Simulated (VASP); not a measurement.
# Ni (P6_3/mmc) in VASP: notebook, part 2 of 2

VASP 6.6.1. Earlier steps stand in the parts before.

## 4. Single point, revPBE (volume scaled by 1.04)

INCAR

```
PREC = Accurate
ENCUT = 520
EDIFF = 1E-6
ISMEAR = -1
SIGMA = 0.1
LREAL = F
LASPH = T
NELM = 60
ALGO = Normal
ISIF = 2
LWAVE = F
LCHARG = F
GGA = RE
NBANDS = 17
```

KPOINTS

```
regular mesh
0
Gamma
  16 16 9
```

POSCAR

```
Ni
1.0
    2.5327074259      0.0000000000      0.0000000000
   -1.2663537130      2.1933889712      0.0000000000
    0.0000000000      0.0000000000      4.1636506424
Ni
2
Direct
    0.3333333333      0.6666666667      0.2500000000
    0.6666666667      0.3333333333      0.7500000000
```

Potentials or basis: VASP PAW PBE potentials, release 64 (Ni).

Command:

```console
cat potpaw_PBE.64/Ni/POTCAR > POTCAR
mpirun -np 1 vasp_std > vasp.out
```

OUTCAR:

```text
PREC = Accurate
   ENCUT = 520
   EDIFF = 1E-6
   ISMEAR = -1
   LREAL = F
   LASPH = T
   NELM = 60
   ISIF = 2
   GGA = RE

 ion  position               nearest neighbor table
   1  0.333  0.667  0.250-   2 2.54   2 2.54   2 2.54   2 2.54   2 2.54   2 2.54
   2  0.667  0.333  0.750-   1 2.54   1 2.54   1 2.54   1 2.54   1 2.54   1 2.54

  LATTYP: Found a hexagonal cell.
 ALAT       =     2.5327074259
 C/A-ratio  =     1.6439524755

  Lattice vectors:

 A1 = (   2.5327074259,   0.0000000000,   0.0000000000)
 A2 = (  -1.2663537130,   2.1933889712,   0.0000000000)
 A3 = (   0.0000000000,   0.0000000000,   4.1636506424)

Analysis of symmetry for initial positions (statically):
=====================================================================
 Subroutine PRICEL returns:
 Original cell was already a primitive cell.

 Routine SETGRP: Setting up the symmetry group for a
 hexagonal supercell.

 Subroutine GETGRP returns: Found 24 space group operations
 (whereof 12 operations were pure point group operations)
 out of a pool of 24 trial point group operations.

The static configuration has the point symmetry D_3d.
 The point group associated with its full space group is D_6h.

Analysis of symmetry for dynamics (positions and initial velocities):
=====================================================================
 Subroutine PRICEL returns:
 Original cell was already a primitive cell.

 Routine SETGRP: Setting up the symmetry group for a
 hexagonal supercell.

 Subroutine GETGRP returns: Found 24 space group operations
 (whereof 12 operations were pure point group operations)
 out of a pool of 24 trial point group operations.

The dynamic configuration has the point symmetry D_3d.
 The point group associated with its full space group is D_6h.

 Subroutine INISYM returns: Found 24 space group operations
 (whereof 12 operations are pure point group operations),
 and found     1 'primitive' translations

----------------------------------------------------------------------------------------

                                     Primitive cell

  volume of cell :      23.1300

  direct lattice vectors                    reciprocal lattice vectors
     2.532707426  0.000000000  0.000000000     0.394834393  0.227957743  0.000000000
    -1.266353713  2.193388971  0.000000000     0.000000000  0.455915487  0.000000000
     0.000000000  0.000000000  4.163650642     0.000000000  0.000000000  0.240173849

  length of vectors
     2.532707426  2.532707426  4.163650642     0.455915487  0.455915487  0.240173849

  position of ions in fractional coordinates (direct lattice)
     0.333333333  0.666666667  0.250000000
     0.666666667  0.333333333  0.750000000

  ion indices of the primitive-cell ions
   primitive index   ion index
                 1           1
                 2           2

----------------------------------------------------------------------------------------

 KPOINTS: regular mesh

Automatic generation of k-mesh.
 Grid dimensions read from file:
 generate k-points for:   16   16    9

 Generating k-lattice:

  Cartesian coordinates                     Fractional coordinates (reciprocal lattice)
     0.024677150  0.014247359  0.000000000     0.062500000  0.000000000  0.000000000
     0.000000000  0.028494718  0.000000000     0.000000000  0.062500000  0.000000000
     0.000000000  0.000000000  0.026685983     0.000000000  0.000000000  0.111111111

  Length of vectors
     0.028494718  0.028494718  0.026685983

  Shift w.r.t. Gamma in fractional coordinates (k-lattice)
     0.000000000  0.000000000  0.000000000

 Subroutine IBZKPT returns following result:
 ===========================================

 Found    150 irreducible k-points:

 Following reciprocal coordinates:
            Coordinates               Weight
  0.000000  0.000000  0.000000      1.000000
  0.062500  0.000000  0.000000      6.000000
  0.125000  0.000000  0.000000      6.000000
  0.187500  0.000000  0.000000      6.000000
  0.250000  0.000000  0.000000      6.000000
  0.312500  0.000000  0.000000      6.000000
[... 16 lines left out ...]
  0.187500  0.187500  0.000000      6.000000
  0.250000  0.187500  0.000000     12.000000
 [... further k-points ...]
   k-points           NKPTS =    150   k-points in BZ     NKDIM =    150   number of bands    NBANDS=     17
   number of dos      NEDOS =    301   number of ions     NIONS =      2
   total plane-waves  NPLWV =  12800
   dimension x,y,z NGX =    20 NGY =   20 NGZ =   32
   dimension x,y,z NGXF=    40 NGYF=   40 NGZF=   64
   ions per type =               2
   NGX,Y,Z   is equivalent  to a cutoff of  13.13, 13.13, 12.78 a.u.
   NGXF,Y,Z  is equivalent  to a cutoff of  26.26, 26.26, 25.55 a.u.
 SYSTEM =  unknown system
   PREC   = accura    normal or accurate (medium, high low for compatibility)
   ISTART =      0    job   : 0-new  1-cont  2-samecut
   ICHARG =      2    charge: 1-file 2-atom 10-const
   ISPIN  =      1    spin polarized calculation?
   LNONCOLLINEAR =      F non collinear calculations
   LSORBIT =      F    spin-orbit coupling
   LASPH  =      T    aspherical Exc in radial PAW
   ENCUT  =  520.0 eV  38.22 Ry    6.18 a.u.   4.71  4.71  7.74*2*pi/ulx,y,z
   NELM   =     60;   NELMIN=  2; NELMDL= -5     # of ELM steps
   EDIFF  = 0.1E-05   stopping-criterion for ELM
   LREAL  =      F    real-space projection
   EDIFFG = 0.1E-04   stopping-criterion for IOM
   NSW    =      0    number of steps for IOM
   IBRION =     -1    ionic relax: 0-MD 1-quasi-New 2-CG
   NFREE  =      0    steps in history (QN), initial steepest desc. (CG)
   ISIF   =      2    stress and relaxation
   ISYM   =      2    0-nonsym 1-usesym 2-fastsym
   POTIM  = 0.5000    time-step for ionic-motion
   TEBEG  =    0.0;   TEEND  =   0.0 temperature during run
   PSTRESS=    0.0 pullay stress
   NELECT =      20.0000    total number of electrons
   NUPDOWN=      -1.0000    fix difference up-down
   EMIN   =  10.00;   EMAX   =-10.00  energy-range for DOS
   EFERMI =   0.00;   METHOD = LEGACY
   ISMEAR =    -1;   SIGMA  =   0.10  broadening in eV -4-tet -1-fermi 0-gaus
   EFERMI_NEDOS =   21; number of points for ismear=-14 and -15
   IALGO  =     38    algorithm
   IMIX   =      4    mixing-type and parameters
     AMIX     =   0.40;   BMIX     =  1.00
     AMIX_MAG =   1.60;   BMIX_MAG =  1.00
  volume/ion in A,a.u.               =      11.56        78.04
  Fermi-wavevector in a.u.,A,eV,Ry     =   1.559648  2.947307 33.096185  2.432501
  Thomas-Fermi vector in A             =   2.662975
   LORBIT       =      0    0 simple, 1 ext, 2 COOP (PROOUT), +10 PAW based schemes
   GGA     = RE    functional components
   LHFCALC =     F    Hartree Fock is set to
   AEXX    =    0.0000 exact exchange contribution
   IVDW    =     0    specifies the selected vdW correction
   LEPSILON=     F    determine dielectric tensor
   LRPA    =     F    only Hartree local field effects (RPA)
 non-spin polarized calculation
  energy-cutoff  :      520.00
  volume of cell :       23.13
 maximum number of plane-waves:       640
 NGX is ok and might be reduce to    20
   NGX =  9   NGY =  9   NGZ = 15

 number of electron      20.0000009 magnetization

 Free energy of the ion-electron system (eV)
  ---------------------------------------------------
  ext. energy  EPLUGINS =         0.00000000
  ---------------------------------------------------
  free energy    TOTEN  =       -10.04875992 eV

  energy without entropy =       -9.85024644  energy(sigma->0) =       -9.94950318

 E-fermi :   8.4967     XC(G=0): -12.8039

 val. band max:        8.4954970796   @ k =   0.5000   0.0000   0.3333
 cond. band min:       8.4970530764   @ k =   0.4375   0.0000   0.3333
 fundamental gap:      0.0015559968
 Fermi energy:         8.4967378023

 k-point     1 :       0.0000    0.0000    0.0000
  band No.  band energies     occupation
      1       0.0411      2.00000
      2       4.3746      2.00000
      3       6.7591      2.00000
      4       6.8386      2.00000
      5       6.8386      2.00000
      6       7.0859      2.00000
[... 9 lines left out ...]
     16      32.2190      0.00000
     17      33.2857      0.00000

 k-point     2 :       0.0625    0.0000    0.0000
  band No.  band energies     occupation
      1       0.1717      2.00000
      2       4.4569      2.00000
      3       6.6692      2.00000
      4       6.8933      2.00000
      5       6.9126      2.00000
      6       7.0569      2.00000
[... 9 lines left out ...]
     16      30.9209      0.00000
     17      33.3756      0.00000
[... 421 lines left out ...]
 k-point    24 :       0.2500    0.1875    0.0000
  band No.  band energies     occupation
      1       4.0578      2.00000
      2       5.4682      2.00000
      3       5.5445      2.00000
      4       5.8157      2.00000
      5       6.6154      2.00000
      6       6.9624      2.00000
[... 9 lines left out ...]
     16      25.1335      0.00000
     17      26.1587      0.00000

 [... further k-points ...]
[... 5 lines left out ...]
  --------------------------------------------------------------------------------------
  -------------------------------------------------------------------------------------
  Total       -0.8930208     -0.8930208     -0.9132213      0.0000000      0.0000000      0.0000000
  in kB      -61.8581852    -61.8581852    -63.2574448      0.0000000      0.0000000      0.0000000
  external PRESSURE =     -62.3246051 kB  Pullay stress =       0.0000000 kB

 VOLUME and BASIS-vectors are now :
 -----------------------------------------------------------------------------
  energy-cutoff  :      520.00
  volume of cell :       23.13
      direct lattice vectors                 reciprocal lattice vectors
     2.532707426  0.000000000  0.000000000     0.394834393  0.227957743  0.000000000
    -1.266353713  2.193388971  0.000000000     0.000000000  0.455915487  0.000000000
     0.000000000  0.000000000  4.163650642     0.000000000  0.000000000  0.240173849

 POSITION                                       TOTAL-FORCE (eV/Angst)
 -----------------------------------------------------------------------------------
     -0.00000      1.46226      1.04091         0.000000      0.000000      0.000000
      1.26635      0.73113      3.12274        -0.000000     -0.000000      0.000000
 -----------------------------------------------------------------------------------
    total drift:                               -0.000000      0.000000     -0.000000

  FREE ENERGIE OF THE ION-ELECTRON SYSTEM (eV)
  ---------------------------------------------------
  free  energy   TOTEN  =       -10.0487599205 eV

  energy  without entropy=       -9.8502464427  energy(sigma->0) =       -9.94950318
```

stdout:

```text
POSCAR found type information on POSCAR Ni
 POSCAR found :  1 types and       2 ions
 scaLAPACK will be used
 -----------------------------------------------------------------------------
|                                                                             |
|                                                                             |
|     You enforced a specific xc type in the INCAR file but a different       |
|     I HOPE YOU KNOW WHAT YOU ARE DOING!                                     |
|                                                                             |
 -----------------------------------------------------------------------------

 LDA part: xc-table for (Slater+PW92), standard interpolation
 POSCAR, INCAR and KPOINTS ok, starting setup
 FFT: planning ... GRIDC
 FFT: planning ... GRID_SOFT
 FFT: planning ... GRID
 WAVECAR not read
 entering main loop
```

Run time: 38 s. Hardware: 1 thread of AMD EPYC 9R45 (Zen 5), shared host; peak memory 0.13 GiB.

Results:

| Property | Result |
| --- | --- |
| Free energy | -10.0488 eV |
| Pressure | -6.2 GPa |
| Band gap on the k mesh | zero (band 10 reaches 8.57 eV, above the bottom of band 11 at 8.12 eV) |

Levels at points of the mesh, in eV from the Fermi level:
| k point | band 8 | band 9 | band 10 | band 11 | band 12 | band 13 |
| --- | --- | --- | --- | --- | --- | --- |
| (0.00, 0.00, 0.00) | -1.03 | -1.03 | -0.16 | -0.16 | -0.13 | 5.54 |
| (0.50, 0.00, 0.00) | -0.05 | 0.00 | 0.07 | 1.48 | 3.19 | 9.15 |

Caveat: the PAW data sets were made with another functional, which shifts forces and pressure a little; the run has no spin polarisation. Spin polarisation is off, so any magnetic state and its effect on volume and gap are missing.

## 5. Single point, revPBE (volume scaled by 1.08)

INCAR

```
PREC = Accurate ; ENCUT = 520
EDIFF = 1E-6 ; ISMEAR = -1
SIGMA = 0.1 ; LREAL = F
LASPH = T ; NELM = 80
ALGO = Normal ; ISIF = 2
LWAVE = F ; LCHARG = F
GGA = RE ; NBANDS = 17
```

KPOINTS is that of step 4.

POSCAR

```
Ni
1.0
    2.5647704174      0.0000000000      0.0000000000
   -1.2823852087      2.2211563363      0.0000000000
    0.0000000000      0.0000000000      4.2163606765
Ni
2
Direct
    0.3333333333      0.6666666667      0.2500000000
    0.6666666667      0.3333333333      0.7500000000
```

Command:

```console
cat potpaw_PBE.64/Ni/POTCAR > POTCAR
mpirun -np 1 vasp_std > vasp.out
```

It took 40 s on 1 thread of AMD EPYC 9R45 (Zen 5), shared host; peak memory 0.14 GiB.

It converged, with:

| Quantity | Value |
| --- | --- |
| Free energy | -9.9991 eV |
| Pressure | -11.3 GPa |
| Band gap on the k mesh | zero (band 10 reaches 8.07 eV, above the bottom of band 11 at 7.65 eV) |

Stress tensor (GPa, compression positive):
```
-11.29   0.00   0.00
  0.00 -11.29   0.00
  0.00   0.00 -11.44
```

Levels at points of the mesh, in eV from the Fermi level:
| k point | band 8 | band 9 | band 10 | band 11 | band 12 | band 13 |
| --- | --- | --- | --- | --- | --- | --- |
| (0.00, 0.00, 0.00) | -0.98 | -0.98 | -0.16 | -0.16 | -0.06 | 5.30 |
| (0.50, 0.00, 0.00) | -0.05 | -0.01 | 0.06 | 1.44 | 3.07 | 8.93 |

Caveat: the PAW data sets were made with another functional, which shifts forces and pressure a little; the run has no spin polarisation. Spin polarisation is off, so any magnetic state and its effect on volume and gap are missing.

## 6. The runs side by side

| cell | gap on the mesh (eV) | pressure (GPa) |
| --- | --- | --- |
| a = 2.466, b = 2.466, c = 4.054 Å, angles 90.0, 90.0, 120.0°, 2 atoms | none | 8.5 |
| a = 2.500, b = 2.500, c = 4.110 Å, angles 90.0, 90.0, 120.0°, 2 atoms | none | 0.3 |
| a = 2.533, b = 2.533, c = 4.164 Å, angles 90.0, 90.0, 120.0°, 2 atoms | none | -6.2 |
| a = 2.565, b = 2.565, c = 4.216 Å, angles 90.0, 90.0, 120.0°, 2 atoms | none | -11.3 |

Alike in all rows: task single point; level revPBE; potentials or basis VASP PAW PBE potentials, release 64 (Ni); no spin polarisation; k mesh 16 × 16 × 9; cutoff (eV) 520; smearing fermi-dirac 0.1 eV.

Caveats: the PAW data sets were made with another functional, which shifts forces and pressure a little; the run has no spin polarisation.

Total energies depend on the potentials used, so only differences within one code and one set of settings carry meaning.
